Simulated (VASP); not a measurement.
# In2SiS (P3m1) in VASP: notebook, part 2 of 2

VASP 6.6.1. Earlier steps stand in the parts before.

### 3 Relaxation of cell and atoms, PBE

This run uses another cell than the first one, of 22.22 Å³/atom.

Contents of INCAR:

```
SYSTEM = In2SiS
PREC = Accurate ; ENCUT = 500
EDIFF = 1E-7 ; ISMEAR = 0
SIGMA = 0.15 ; LREAL = .FALSE.
LASPH = .TRUE. ; NELM = 120
ALGO = Normal ; ISIF = 3
LWAVE = .FALSE. ; LCHARG = .FALSE.
GGA = PE ; IBRION = 2
NSW = 36 ; EDIFFG = -0.08
GGA_COMPAT = .FALSE. ; NELMIN = 4
```

Contents of KPOINTS:

```
regular mesh
0
G
  4 4 3
  0 0 0
```

Contents of POSCAR:

```
In2SiS
1.0
    4.2331450800      0.0000000000      0.0000000000
   -2.1165725400      3.6660111700      0.0000000000
    0.0000000000      0.0000000000      5.7282277400
In Si S
2 1 1
Direct
    0.0000000000      0.0000000000      0.7879985400
    0.0000000000      0.0000000000      0.1982209700
    0.6666666700      0.3333333300      0.6284872000
    0.6666666700      0.3333333300      0.0601682500
```

Potentials or basis: VASP PAW PBE potentials, release 64 (In_d, Si, S).

Run with:

```bash
$ cat potpaw_PBE.64/In_d/POTCAR potpaw_PBE.64/Si/POTCAR potpaw_PBE.64/S/POTCAR > POTCAR
$ mpirun -np 1 vasp_std > vasp.out
```

OUTCAR:

```text
SYSTEM = In2SiS
   PREC = Accurate
   ENCUT = 500
   EDIFF = 1E-7
   ISMEAR = 0
   LREAL = .FALSE.
   LASPH = .TRUE.
   NELM = 120
   ISIF = 3
   GGA = PE
   IBRION = 2
   NSW = 36
   EDIFFG = -0.08
   NELMIN = 4

 ion  position               nearest neighbor table
   1  0.000  0.000  0.788-   2 2.35   3 2.61   3 2.61   3 2.61   4 2.90   4 2.90   4 2.90   2 3.38

   2  0.000  0.000  0.198-   1 2.35   4 2.57   4 2.57   4 2.57   1 3.38   3 3.47   3 3.47   3 3.47

   3  0.667  0.333  0.628-   4 2.47   1 2.61   1 2.61   1 2.61   2 3.47   2 3.47   2 3.47
   4  0.667  0.333  0.060-   3 2.47   2 2.57   2 2.57   2 2.57   1 2.90   1 2.90   1 2.90

  LATTYP: Found a hexagonal cell.
 ALAT       =     4.2331450800
 C/A-ratio  =     1.3531848382

  Lattice vectors:

 A1 = (   4.2331450800,   0.0000000000,   0.0000000000)
 A2 = (  -2.1165725400,   3.6660111700,   0.0000000000)
 A3 = (   0.0000000000,   0.0000000000,   5.7282277400)

Analysis of symmetry for initial positions (statically):
=====================================================================
 Subroutine PRICEL returns:
 Original cell was already a primitive cell.

 Routine SETGRP: Setting up the symmetry group for a
 hexagonal supercell.

 Subroutine GETGRP returns: Found  6 space group operations
 (whereof  6 operations were pure point group operations)
 out of a pool of 24 trial point group operations.

The static configuration has the point symmetry C_3v.

Analysis of symmetry for dynamics (positions and initial velocities):
=====================================================================
 Subroutine PRICEL returns:
 Original cell was already a primitive cell.

 Routine SETGRP: Setting up the symmetry group for a
 hexagonal supercell.

 Subroutine GETGRP returns: Found  6 space group operations
 (whereof  6 operations were pure point group operations)
 out of a pool of 24 trial point group operations.

The dynamic configuration has the point symmetry C_3v.

 Subroutine INISYM returns: Found  6 space group operations
 (whereof  6 operations are pure point group operations),
 and found     1 'primitive' translations

----------------------------------------------------------------------------------------

                                     Primitive cell

  volume of cell :      88.8950

  direct lattice vectors                    reciprocal lattice vectors
     4.233145080  0.000000000  0.000000000     0.236230977  0.136388019  0.000000000
    -2.116572540  3.666011170  0.000000000     0.000000000  0.272776037  0.000000000
     0.000000000  0.000000000  5.728227740     0.000000000  0.000000000  0.174574065

  length of vectors
     4.233145080  4.233145074  5.728227740     0.272776037  0.272776037  0.174574065

  position of ions in fractional coordinates (direct lattice)
     0.000000000  0.000000000  0.787998540
     0.000000000  0.000000000  0.198220970
     0.666666670  0.333333330  0.628487200
     0.666666670  0.333333330  0.060168250

  ion indices of the primitive-cell ions
   primitive index   ion index
                 1           1
                 2           2
                 3           3
                 4           4

----------------------------------------------------------------------------------------

 KPOINTS: regular mesh
[... 40 lines left out ...]
   NGX,Y,Z   is equivalent  to a cutoff of  12.57, 12.57, 12.19 a.u.
   NGXF,Y,Z  is equivalent  to a cutoff of  25.13, 25.13, 24.38 a.u.
 SYSTEM =  In2SiS
   PREC   = accura    normal or accurate (medium, high low for compatibility)
   ISTART =      0    job   : 0-new  1-cont  2-samecut
   ICHARG =      2    charge: 1-file 2-atom 10-const
   ISPIN  =      1    spin polarized calculation?
   LNONCOLLINEAR =      F non collinear calculations
   LSORBIT =      F    spin-orbit coupling
   LASPH  =      T    aspherical Exc in radial PAW
   ENCUT  =  500.0 eV  36.75 Ry    6.06 a.u.   7.72  7.72 10.44*2*pi/ulx,y,z
   NELM   =    120;   NELMIN=  4; NELMDL= -5     # of ELM steps
   EDIFF  = 0.1E-06   stopping-criterion for ELM
   LREAL  =      F    real-space projection
   EDIFFG = -.8E-01   stopping-criterion for IOM
   NSW    =     36    number of steps for IOM
   IBRION =      2    ionic relax: 0-MD 1-quasi-New 2-CG
   NFREE  =      1    steps in history (QN), initial steepest desc. (CG)
   ISIF   =      3    stress and relaxation
   ISYM   =      2    0-nonsym 1-usesym 2-fastsym
   POTIM  = 0.5000    time-step for ionic-motion
   TEBEG  =    0.0;   TEEND  =   0.0 temperature during run
   PSTRESS=    0.0 pullay stress
   NELECT =      36.0000    total number of electrons
   NUPDOWN=      -1.0000    fix difference up-down
   EMIN   =  10.00;   EMAX   =-10.00  energy-range for DOS
   EFERMI =   0.00;   METHOD = LEGACY
   ISMEAR =     0;   SIGMA  =   0.15  broadening in eV -4-tet -1-fermi 0-gaus
   EFERMI_NEDOS =   21; number of points for ismear=-14 and -15
   IALGO  =     38    algorithm
   IMIX   =      4    mixing-type and parameters
     AMIX     =   0.40;   BMIX     =  1.00
     AMIX_MAG =   1.60;   BMIX_MAG =  1.00
  volume/ion in A,a.u.               =      22.22       149.97
  Fermi-wavevector in a.u.,A,eV,Ry     =   1.211202  2.288840 19.959888  1.467010
  Thomas-Fermi vector in A             =   2.346725
   LORBIT       =      0    0 simple, 1 ext, 2 COOP (PROOUT), +10 PAW based schemes
   GGA     = PE    functional components
   LHFCALC =     F    Hartree Fock is set to
   AEXX    =    0.0000 exact exchange contribution
   IVDW    =     0    specifies the selected vdW correction
   LEPSILON=     F    determine dielectric tensor
   LRPA    =     F    only Hartree local field effects (RPA)
 conjugate gradient relaxation of ions
 non-spin polarized calculation
 Gauss-broadening in eV      SIGMA  =   0.15
  energy-cutoff  :      500.00
  volume of cell :       88.89
 maximum number of plane-waves:      2278
 NGX is ok and might be reduce to    32
   NGX = 15   NGY = 15   NGZ = 21

--------------------------------------- Ionic step        1  -------------------------------------------

 number of electron      35.9999988 magnetization

 Free energy of the ion-electron system (eV)
  ---------------------------------------------------
  ext. energy  EPLUGINS =         0.00000000
  ---------------------------------------------------
  free energy    TOTEN  =       -11.33575885 eV

  energy without entropy =      -11.31011965  energy(sigma->0) =      -11.32293925

------------------------ aborting loop because EDIFF is reached ----------------------------------------

  FORCE on cell =-STRESS in cart. coord.  units (eV):
  Direction    XX          YY          ZZ          XY          YZ          ZX
  --------------------------------------------------------------------------------------
  -------------------------------------------------------------------------------------
  Total        9.2491654      9.2491654     15.8576908      0.0000000      0.0000000      0.0000000
  in kB      166.7001215    166.7001208    285.8072977      0.0000000      0.0000000      0.0000000
  external PRESSURE =     206.4025133 kB  Pullay stress =       0.0000000 kB
[... 95 lines left out ...]
  FREE ENERGIE OF THE ION-ELECTRON SYSTEM (eV)
  ---------------------------------------------------
  free  energy   TOTEN  =       -13.6628168716 eV

  energy  without entropy=      -13.6354653394  energy(sigma->0) =      -13.64914111

 E-fermi :   4.9167     XC(G=0):  -8.8453

 val. band max:        4.8663144851   @ k =   0.0000   0.0000   0.3333
 cond. band min:       5.1038359978   @ k =   0.2500  -0.0000   0.0000
 fundamental gap:      0.2375215127
 Fermi energy:         4.9166878800

 k-point     1 :       0.0000    0.0000    0.0000
  band No.  band energies     occupation
      1     -10.1618      2.00000
      2      -9.8405      2.00000
      3      -9.8405      2.00000
      4      -9.7216      2.00000
      5      -9.7216      2.00000
      6      -9.5402      2.00000
[... 214 lines left out ...]
     21       7.9762      0.00000
     22       8.4323      0.00000

[... ionic steps 4 to 22 ...]

--------------------------------------- Ionic step       23  -------------------------------------------

 number of electron      36.0000008 magnetization

------------------------ aborting loop because EDIFF is reached ----------------------------------------
[... 71 lines left out ...]
--------------------------------------- Ionic step       25  -------------------------------------------

 number of electron      36.0000007 magnetization

 Free energy of the ion-electron system (eV)
  ---------------------------------------------------
  ext. energy  EPLUGINS =         0.00000000
  ---------------------------------------------------
  free energy    TOTEN  =       -14.75319475 eV

  energy without entropy =      -14.73781202  energy(sigma->0) =      -14.74550339

 E-fermi :   4.7567     XC(G=0):  -8.5665

 val. band max:        4.4657984163   @ k =   0.0000   0.0000   0.3333
 cond. band min:       4.7698146147   @ k =   0.0000   0.0000   0.3333
 fundamental gap:      0.3040161983
 Fermi energy:         4.7567164344

 k-point     1 :       0.0000    0.0000    0.0000
  band No.  band energies     occupation
      1     -10.4877      2.00000
      2     -10.4125      2.00000
      3     -10.4125      2.00000
      4     -10.3662      2.00000
      5     -10.3662      2.00000
      6      -9.8003      2.00000
[... 245 lines left out ...]
  FREE ENERGIE OF THE ION-ELECTRON SYSTEM (eV)
  ---------------------------------------------------
  free  energy   TOTEN  =       -14.7531947498 eV

  energy  without entropy=      -14.7378120207  energy(sigma->0) =      -14.74550339

 reached required accuracy - stopping structural energy minimisation
```

OSZICAR:

```text
N       E                     dE             d eps       ncg     rms          rms(c)
DAV:   1     0.299356131317E+03    0.29936E+03   -0.16786E+04   396   0.189E+03
DAV:   2     0.201919038862E+02   -0.27916E+03   -0.27489E+03   396   0.435E+02
DAV:   3    -0.106171438235E+02   -0.30809E+02   -0.30499E+02   536   0.155E+02
[... 303 lines left out ...]
DAV:   4    -0.147531973279E+02    0.98438E-04   -0.63658E-04   624   0.248E-01    0.715E-02
DAV:   5    -0.147531884198E+02    0.89081E-05   -0.56953E-05   588   0.888E-02    0.292E-02
DAV:   6    -0.147531933973E+02   -0.49775E-05   -0.14943E-05   602   0.396E-02    0.109E-02
DAV:   7    -0.147531947278E+02   -0.13305E-05   -0.12042E-06   572   0.107E-02    0.411E-03
DAV:   8    -0.147531947498E+02   -0.22050E-07   -0.26648E-07   372   0.461E-03
  25 F= -.14753195E+02 E0= -.14745503E+02  d E =-.245994E-02
```

CONTCAR:

```text
In2SiS
   1.00000000000000
     4.4244868486066720   -0.0000000000000000    0.0000000000000000
    -2.2122434243033360    3.8317180016328263   -0.0000000000000000
     0.0000000000000000    0.0000000000000000    6.9371021684601768
  In              Si              S
     2     1     1
Direct
     0.0000000000000000    0.0000000000000000    0.6516437547146353
     0.0000000000000000    0.0000000000000000    0.2281110619705694
     0.6666666699999979    0.3333333300000021    0.7332753861249657
     0.6666666699999979    0.3333333300000021    0.0618447571898262

  0.00000000E+00  0.00000000E+00  0.00000000E+00
  0.00000000E+00  0.00000000E+00  0.00000000E+00
  0.00000000E+00  0.00000000E+00  0.00000000E+00
  0.00000000E+00  0.00000000E+00  0.00000000E+00
```

Run time: 8.7 min. Hardware: 1 thread of Intel Xeon 8481C, shared host; peak memory 0.21 GiB.

What came out:

* Free energy: -14.7532 eV
* Relaxed volume: 29.40 Å³/atom
* Relaxed cell: a = 4.424 Å, b = 4.424 Å, c = 6.937 Å, α = 90.00°, β = 90.00°, γ = 120.00°
* Space group after relaxing (to 0.1 Å): P3m1 (No. 156)
* Energy gained by relaxing: 854.4 meV/atom
* Ionic steps: 25
* Pressure after relaxing: -0.2 GPa
* Largest force after relaxing: 0.048 eV/Å
* Band gap on the k mesh: zero (bands 18 and 19 overlap by 0.14 eV)

Forces in eV/Å, atoms in the order of the input:
```
In   0.000  0.000 -0.048
In   0.000  0.000  0.000
Si   0.000  0.000  0.034
S    0.000  0.000  0.015
```

The path:
```
step  energy change (eV)  largest force (eV/Å)  pressure (GPa)  volume (Å³)
   1              0.0000                7.0955           20.64        88.89
   2             -2.0556                1.2363           -4.69       130.84
   3             -2.3271                0.8585           -0.81       112.76
   4             -2.3296                0.8598           -1.27       114.18
   5             -2.3293                0.8431           -1.10       113.63
   6             -2.4104                0.8478           -0.08       111.01
   7             -2.4925                0.7572            4.13       103.40
   8             -2.4986                0.7979            3.02       105.07
   9             -2.5447                0.8440            3.00       105.61
  10             -2.6793                0.9176            3.02       107.25
  11             -2.8488                1.4963            3.37       110.58
  12             -2.9173                1.5078            2.78       112.28
  13             -3.0540                1.5638            1.22       117.47
  14             -2.9397                1.9654           -0.82       128.22
  15             -3.0703                1.6291            0.43       120.95
  16             -3.1868                1.3154           -0.47       121.96
  17             -3.3008                0.6636           -2.11       124.61
  18             -3.3421                0.5122           -1.54       122.33
  19             -3.3860                0.3650            0.04       117.15
  20             -3.3861                0.3573            0.15       116.84
  21             -3.3981                0.2525            0.23       116.74
  22             -3.4053                0.3716            0.41       116.57
  23             -3.4124                0.2349            0.03       117.40
  24             -3.4150                0.0870           -0.36       118.35
  25             -3.4174                0.0482           -0.19       117.61
```

Final structure:
```xyz
4
Lattice="4.4245 0.0000 0.0000 -2.2122 3.8317 0.0000 0.0000 0.0000 6.9371" Properties=species:S:1:pos:R:3 pbc="T T T"
In    0.0000    0.0000    4.5205
In    0.0000    0.0000    1.5824
Si    2.2122    1.2772    5.0868
S     2.2122    1.2772    0.4290
```

Caveat: the k points lie up to 0.41 Å⁻¹ apart in the final cell; the volume moved by over 15 % at a fixed basis, so the end points are rough; semilocal functionals underestimate gaps, and a narrow one can read as zero; spin-orbit coupling is left out, which moves the levels of the heavy elements; the relaxation stopped at a loose force limit of 0.08 eV/Å, so its end isn't a converged minimum.

The gap in the log of VASP goes by the Fermi energy; the results here count the filled bands.